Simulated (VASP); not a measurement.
## Ni: single point with PBE

The system is Ni.

```
CELL_PARAMETERS angstrom
2.47733 0.00000 0.00000
-1.23867 2.14543 0.00000
0.00000 0.00000 4.08979
ATOMIC_POSITIONS crystal
Ni 0.33333 0.66667 0.25000
Ni 0.66667 0.33333 0.75000
```

This isn't the form of Ni at room conditions, which is fcc.

```
Program                : VASP 6.6.1
Task                   : single point
Functional             : PBE
Potentials or basis    : VASP PAW PBE potentials, release 64 (Ni)
Cutoff                 : 520 eV
k mesh                 : 17 × 17 × 10
Occupations            : fermi-dirac, width 0.05 eV
Spin                   : no spin polarisation
Dipole correction      : no
Further INCAR settings : ALGO = Normal; EDIFF = 1e-06; NBANDS = 17
```

| Quantity | Value |
| --- | --- |
| Pressure | 0.0 GPa |
| Band gap on the k mesh | zero (bands 10 and 11 overlap by 0.54 eV) |

Stress tensor (GPa, compression positive):
```
 0.08  0.00  0.00
 0.00  0.08  0.00
 0.00  0.00 -0.04
```

Levels at points of the mesh, in eV from the Fermi level:
| k point | band 8 | band 9 | band 10 | band 11 | band 12 | band 13 |
| --- | --- | --- | --- | --- | --- | --- |
| (0.00, 0.00, 0.00) | -1.08 | -1.08 | -0.25 | -0.14 | -0.14 | 5.92 |
| (0.00, 0.00, 0.50) | -1.83 | -0.43 | -0.43 | -0.43 | -0.43 | 14.40 |

It took 81 s on 1 thread of Intel Xeon 8259CL, on a shared host, peak memory 0.17 GiB.

Caveat: the run has no spin polarisation. Spin polarisation is off, so any magnetic state and its effect on volume and gap are missing.
